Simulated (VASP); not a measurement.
# HgS (Cinnabar): relaxation of shape and atoms at fixed volume with PBE+D3(BJ)

The system is HgS (Cinnabar).

```
Hg S
1.0
     4.25605    0.00000    0.00000
    -2.12803    3.68585    0.00000
     0.00000    0.00000    9.63607
Hg S
3 3
Direct
  0.72432 0.00000 0.66667
  0.00000 0.72432 0.33333
  0.27568 0.27568 0.00000
  0.48909 0.00000 0.16667
  0.00000 0.48909 0.83333
  0.51091 0.51091 0.50000
```

This cell differs from its parent crystal: volume scaled by 1.06.

```
Program                : VASP 6.6.1
Task                   : relaxation of shape and atoms at fixed volume
Functional             : PBE
Dispersion             : D3(BJ)
Potentials or basis    : VASP PAW PBE potentials, release 64 (Hg, S)
Cutoff                 : 500 eV
k mesh                 : 9 × 9 × 4
Occupations            : gaussian, width 0.02 eV
Spin                   : no spin polarisation
Dipole correction      : no
Further INCAR settings : ALGO = Normal; EDIFF = 1e-07; IBRION = 2; EDIFFG = -0.01; NSW = 50; ISIF = 4
```

```
Energy gained by relaxing    : 1.2 meV/atom
Ionic steps                  : 9
Pressure after relaxing      : -1.0 GPa
Largest force after relaxing : 0.005 eV/Å
Band gap on the k mesh       : 1.44 eV, indirect (least direct gap 1.46 eV)
Dispersion energy per atom   : -0.323 eV
```

Forces in eV/Å, atoms in the order of the input:
```
Hg   0.002  0.000  0.000
Hg  -0.001  0.002  0.000
Hg  -0.001 -0.002  0.000
S   -0.005  0.000  0.000
S    0.002 -0.004  0.000
S    0.002  0.004  0.000
```

Step by step:
```csv
step,energy change (eV),largest force (eV/Å),pressure (GPa),volume (Å³)
1,0.0000,0.1541,-1.80,151.16
2,-0.0033,0.1002,-1.59,151.16
3,-0.0058,0.0359,-1.23,151.16
4,-0.0058,0.0377,-1.19,151.16
5,-0.0061,0.0334,-1.17,151.16
6,-0.0067,0.0210,-1.11,151.16
7,-0.0069,0.0099,-1.01,151.16
8,-0.0070,0.0070,-1.04,151.16
9,-0.0072,0.0050,-1.04,151.16
```

Final structure:
```
Hg S
1.0
     4.26726    0.00000    0.00000
    -2.13363    3.69556    0.00000
     0.00000    0.00000    9.58551
Hg S
3 3
Direct
  0.73010 0.00000 0.66667
  0.00000 0.73010 0.33333
  0.26990 0.26990 0.00000
  0.48330 0.00000 0.16667
  0.00000 0.48330 0.83333
  0.51670 0.51670 0.50000
```

Levels at points of the mesh, in eV from the valence-band top:
| k point | band 25 | band 26 | band 27 | band 28 | band 29 | band 30 |
| --- | --- | --- | --- | --- | --- | --- |
| (0.00, 0.00, 0.00) | -0.24 | -0.02 | -0.02 | 1.44 | 3.32 | 3.32 |
| (0.00, 0.00, 0.50) | -0.06 | -0.03 | -0.03 | 2.28 | 2.28 | 3.13 |

Run time: 6.5 min on 1 thread of Intel(R) Xeon(R) Platinum 8559C (Emerald Rapids) (shared host), peak memory 0.35 GiB.

Caveat: the cell differs from its parent crystal (volume scaled by 1.06); spin-orbit coupling is left out, which moves the levels of the heavy elements. A k mesh can miss the band edges.
